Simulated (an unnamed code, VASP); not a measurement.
**Mn: VASP beside the unnamed code**

The input INCAR:

```
SYSTEM = Mn
  ALGO = Normal
  EDIFF = 1E-6
  ENCUT = 520
  GGA = PE
  ISIF = 2
  ISMEAR = -1
  ISPIN = 2
  LASPH = .TRUE.
  LCHARG = .FALSE.
  LMAXMIX = 4
  LORBIT = 11
  LREAL = .FALSE.
  LWAVE = .FALSE.
  MAGMOM = 0.44
  NBANDS = 16
  NELM = 150
  PREC = Accurate
  SIGMA = 0.05
```

The input KPOINTS:

```
k-points
0
G
  22 22 22
  0 0 0
```

Contents of POSCAR:

```
Mn
1.0
    2.2874223983      0.0000000000      0.0000000000
    0.0000000000      2.2874223983      0.0000000000
    0.0000000000      0.0000000000      2.2874223983
Mn
1
Direct
    0.0000000000      0.0000000000      0.0000000000
```

Input for the unnamed code:

```yaml
crystal:
  lattice:
    - [2.2874223983, 0.0, 0.0]
    - [0.0, 2.2874223983, 0.0]
    - [0.0, 0.0, 2.2874223983]
  atoms:
    - { symbol: Mn, position: [0.0, 0.0, 0.0], spin: 0.44 }
hamiltonian:
  xc: pbe
  pseudopotentials:
    kind: paw
    paw:
      Mn: "pseudopotentials/Mn.paw"
basis:
  ecutwfc: 420
  fft_grid_basis: typed
kpoints:
  mp_grid: { grid: [22, 22, 22], shift: [0, 0, 0] }
magnetization:
  spin_polarized: true
scf:
  occupations: { method: fermi_dirac, width: 0.05 }
```

Alike in both runs: task single point; functional PBE; k mesh 22 × 22 × 22; occupations fermi-dirac, width 0.05 eV; collinear spin.

```csv
,VASP,unnamed code
version,VASP 6.6.1,unnamed code
potentials or method,"VASP PAW PBE potentials, release 64 (Mn_pv)","plane waves (420 eV) with PAW, scalar-relativistic"
plane-wave cutoff (eV),520,420
valence electrons in the cell,13,15
```

The unnamed code gave:

- net moment per atom (μB): 0.44
- size of the moment on the site where the two differ most (μB): 0.43

Question: Which values does VASP return?

Answer: net moment per atom (μB): 0.00; size of the moment on the site where the two differ most (μB): 0.00.

The net moments are unlike, so the other rows may belong to different states. Site moments also hang on the region over which each program counts them. VASP's potentials hold 13 valence electrons a cell and the unnamed code's 15, so a difference there can come from the potentials and not from the codes.

How long it took:

- unnamed code: 20 s of wall time on 1 thread of an Intel Xeon Platinum 8259CL (Skylake/Cascade Lake), started by `dft run input.yaml --threads 1 --pin off --max-ram 3584MiB --backend cpu --events-out ev --progress --plain --runs-dir out`.

Each time is that of a single run on a shared host, so it is rough. A time includes anything else that the run computed. The unnamed code was a development build.
